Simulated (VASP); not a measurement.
## Al2Si: relaxation of cell and atoms with PBE

Crystal: Al2Si.

```xyz
3
Lattice="2.7336 0.0000 0.0000 0.0000 2.7336 0.0000 0.0000 0.0000 5.6668" Properties=species:S:1:pos:R:3 pbc="T T T"
Al    1.3668    1.3668    1.6112
Al    1.3668    1.3668    4.0556
Si    0.0000    0.0000    0.0000
```

The cell was generated, and may not be a known phase.

- Program: VASP 6.6.1
- Task: relaxation of cell and atoms
- Functional: PBE
- Potentials or basis: VASP PAW PBE potentials, release 64 (Al, Si)
- Cutoff: 500 eV
- k mesh: 6 × 6 × 4
- Occupations: gaussian, width 0.1 eV
- Spin: no spin polarisation
- Dipole correction: no
- Further INCAR settings: ALGO = Normal; EDIFF = 1e-07; IBRION = 2; EDIFFG = -0.04; NSW = 90; ISIF = 3

```
Relaxed volume                        : 17.36 Å³/atom
Relaxed cell                          : a = 2.911 Å, b = 2.911 Å, c = 6.146 Å, α = 90.00°, β = 90.00°, γ = 90.00°
Space group after relaxing (to 0.1 Å) : P4/mmm (No. 123)
Energy gained by relaxing             : 201.2 meV/atom
Ionic steps                           : 5
Pressure after relaxing               : -0.2 GPa
Largest force after relaxing          : 0.034 eV/Å
Band gap on the k mesh                : zero (bands 5 and 6 overlap by 5.03 eV)
```

Forces in eV/Å, atoms in the order of the input:
```
Al   0.000  0.000  0.034
Al   0.000  0.000 -0.034
Si   0.000  0.000  0.000
```

Stress tensor (GPa, compression positive):
```
-0.36  0.00  0.00
 0.00 -0.36  0.00
 0.00  0.00  0.04
```

Step by step:
| step | energy change (eV) | largest force (eV/Å) | pressure (GPa) | volume (Å³) |
| --- | --- | --- | --- | --- |
| 1 | 0.0000 | 0.7074 | 23.07 | 42.34 |
| 2 | -0.5397 | 0.1486 | -4.51 | 56.05 |
| 3 | -0.6029 | 0.0346 | 0.10 | 51.91 |
| 4 | -0.6029 | 0.0228 | -0.19 | 52.12 |
| 5 | -0.6036 | 0.0341 | -0.23 | 52.08 |

Final structure:
```cif
data_structure
_symmetry_space_group_name_H-M 'P 1'
_symmetry_Int_Tables_number 1
_cell_length_a 2.9110
_cell_length_b 2.9110
_cell_length_c 6.1458
_cell_angle_alpha 90.000
_cell_angle_beta 90.000
_cell_angle_gamma 90.000
_cell_volume 52.08
loop_
_atom_site_label
_atom_site_type_symbol
_atom_site_fract_x
_atom_site_fract_y
_atom_site_fract_z
_atom_site_occupancy
Al1 Al 0.50000 0.50000 0.28910 1
Al2 Al 0.50000 0.50000 0.71090 1
Si1 Si 0.00000 0.00000 0.00000 1
```

Levels at points of the mesh, in eV from the Fermi level:
| k point | band 3 | band 4 | band 5 | band 6 | band 7 | band 8 |
| --- | --- | --- | --- | --- | --- | --- |
| (0.00, 0.00, 0.00) | -6.75 | 3.08 | 3.08 | 3.22 | 3.72 | 4.47 |
| (0.50, 0.00, 0.00) | -4.04 | -3.25 | -3.08 | -1.71 | 5.85 | 6.71 |
| (0.50, 0.50, 0.00) | -4.30 | -2.52 | -0.15 | 0.09 | 0.09 | 0.46 |
| (0.00, 0.00, 0.50) | -3.22 | -2.20 | 3.16 | 3.16 | 4.72 | 6.70 |
| (0.50, 0.00, 0.50) | -5.25 | -4.92 | 0.67 | 1.49 | 1.83 | 2.05 |
| (0.50, 0.50, 0.50) | -4.15 | -1.97 | -1.21 | -1.21 | -1.07 | -0.61 |

It took 34 s on 1 thread of Intel Xeon 8259CL, with other jobs on the host, peak memory 0.14 GiB.

Caveat: the k points lie up to 0.36 Å⁻¹ apart in the final cell, too coarse for converged energies and pressures of a metal; the volume moved by over 15 % at a fixed basis, so the end points are rough.
